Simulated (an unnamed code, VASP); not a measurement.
## Ti: VASP beside the unnamed code

```
CELL_PARAMETERS angstrom
4.06000 -4.06000 0.00000
4.06000 0.00000 4.06000
0.00000 -4.06000 4.06000
ATOMIC_POSITIONS crystal
Ti 0.50000 0.96865 0.03135
Ti 0.50000 0.00000 0.50000
Ti 0.50000 0.50000 0.00000
Ti 0.50000 0.50000 0.50000
Ti 0.00000 0.00000 0.00000
Ti 0.00000 0.00000 0.50000
Ti 0.00000 0.50000 0.00000
Ti 0.00000 0.50000 0.50000
```

Alike in both runs: task single point; functional r2SCAN; k mesh 10 × 10 × 10; occupations gaussian, width 0.15 eV; no spin polarisation.

|  | VASP | unnamed code |
| --- | --- | --- |
| version | VASP 6.6.1 | unnamed code |
| potentials or method | VASP PAW PBE potentials, release 64 (Ti_sv) | scalar-relativistic, plane waves, PAW |
| plane-wave cutoff (eV) | 550 | 500 |
| valence electrons in the cell | 96 | 96 |

|  | VASP | unnamed code | unnamed code less VASP |
| --- | --- | --- | --- |
| gap on the k mesh at the Fermi level (eV) | none | none | - |
| pressure (GPa) | 5.2 | 4.6 | -0.56 |
| traceless stress, the component that is largest in VASP (GPa) | 0.28 | 0.27 | -0.010 |
| rms of the force components (eV/Å) | 0.229 | 0.224 | -0.0049 |

VASP's potentials were made for PBE, not for r2SCAN. Atom by atom the forces differ by 0.005 eV/Å (rms over components). A gap of «none» marks a metal or a gap that the smearing closes.

How long it took:

|  | VASP | unnamed code |
| --- | --- | --- |
| wall time | not given | 105 s |
| run on | 4 cores (one MPI rank each) | 2 threads |
| processor | Intel Xeon 6975P-C (Granite Rapids) | Intel Xeon Platinum 8375C (Ice Lake) |
| launch command | `mpirun -np 4 vasp_std > vasp.out` | `dft run input.yaml --threads 2 --pin off --max-ram 5120MiB --backend cpu --events-out ev --progress --plain --runs-dir out` |

Each run was timed once on a host shared with other jobs, which can slow it. A run may also have computed things that aren't shown. The unnamed code was a development build.
